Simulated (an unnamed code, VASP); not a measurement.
One calculation of Al4Ni3, two programs

```
CELL_PARAMETERS angstrom
3.99420 0.00000 0.00000
0.00000 4.88086 0.00000
0.00000 0.00000 30.95117
ATOMIC_POSITIONS crystal
Al 0.50000 0.35192 0.32309
Al 0.00000 0.64808 0.36034
Al 0.50000 0.00000 0.39760
Al 0.00000 0.35192 0.43485
Al 0.50000 0.64620 0.47435
Al 0.00000 0.99564 0.51002
Al 0.50000 0.35285 0.55053
Al 0.00000 0.65153 0.58643
Ni 0.50000 0.85343 0.32309
Ni 0.00000 0.14657 0.36034
Ni 0.00000 0.85343 0.43485
Ni 0.50000 0.14822 0.47311
Ni 0.50000 0.85607 0.55022
Ni 0.00000 0.15043 0.58156
```

Alike in both runs: task single point; functional PBE; k mesh 7 × 5 × 1; occupations gaussian, width 0.1 eV; no spin polarisation.

|  | VASP | unnamed code |
| --- | --- | --- |
| version | VASP 6.6.1 | unnamed code |
| potentials or method | VASP PAW PBE potentials, release 64 (Al, Ni) | scalar-relativistic, plane waves, PAW |
| plane-wave cutoff (eV) | 520 | 420 |
| valence electrons in the cell | 84 | 132 |

```tsv
	VASP	unnamed code	unnamed code less VASP
gap on the k mesh at the Fermi level (eV)	none	none	-
rms of the force components (eV/Å)	0.198	0.199	+0.0012
```

A gap of «none» marks a metal or a gap that the smearing closes. With one functional, cell and mesh, what is left measures potentials, basis and numerics. VASP's potentials hold 84 valence electrons a cell and the unnamed code's 132, so a difference there can come from the potentials and not from the codes.

How long it took:

|  | VASP | unnamed code |
| --- | --- | --- |
| wall time | not given | 37 s |
| run on | 1 core | 4 threads |
| processor | virtual AMD Turin | Arm Neoverse N1 |
| launch command | `mpirun -np 1 vasp_std > vasp.out` | `dft run input.yaml --threads 4 --pin off --max-ram 8847MiB --backend cpu --events-out ev --progress --plain --runs-dir out` |

Each time is that of a single run on a host shared with other jobs, which can slow it. A run may also have computed things that aren't shown. The unnamed code was a development build. These times show the scale of the cost.
